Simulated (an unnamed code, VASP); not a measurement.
# MgH2 in VASP and in the unnamed code

```
CELL_PARAMETERS angstrom
2.24795 -2.30558 0.00000
2.24795 2.30558 0.00000
0.00000 0.00000 4.84709
ATOMIC_POSITIONS crystal
Mg 0.09617 0.09617 0.00000
Mg 0.90383 0.90383 0.50000
H 0.40725 0.06415 0.66924
H 0.59275 0.93585 0.16924
H 0.93585 0.59275 0.83076
H 0.06415 0.40725 0.33076
```

Alike in both runs: task relaxation of cell and atoms; functional PBE; k mesh 6 × 6 × 4; occupations gaussian, width 0.1 eV; no spin polarisation.

```csv
,VASP,unnamed code
version,VASP 6.6.1,unnamed code
potentials or method,"VASP PAW PBE potentials, release 64 (Mg_sv, H)","scalar-relativistic, plane waves, PAW"
plane-wave cutoff (eV),840,420
valence electrons in the cell,24,24
```

VASP gave:

- gap on the k mesh at the Fermi level, each at its own relaxed structure (eV): 1.69
- relaxed volume (Å³/atom): 10.07
- relaxed length of the cell vector where the two differ most in proportion (Å): 5.648

**Question.** Which values does the unnamed code return?

**Answer.** gap on the k mesh at the Fermi level, each at its own relaxed structure (eV): 1.79; relaxed volume (Å³/atom): 11.01; relaxed length of the cell vector where the two differ most in proportion (Å): 6.195.

One of these differences is far larger than is usual between the two programs; its cause wasn't traced.

Noted on VASP's run: the volume moved by over 15 %.

Time and hardware:

- unnamed code: 121 s of wall time on 1 thread of an Intel Xeon at 2.5 GHz (Skylake/Cascade Lake), started by `dft run input.yaml --threads 1 --pin off --max-ram 2560MiB --backend cpu --events-out ev --progress --plain --runs-dir out`.

Each run was timed once on a host shared with other jobs, which can slow it. The unnamed code's time covers its whole relaxation, of 13 steps. The unnamed code was a development build.
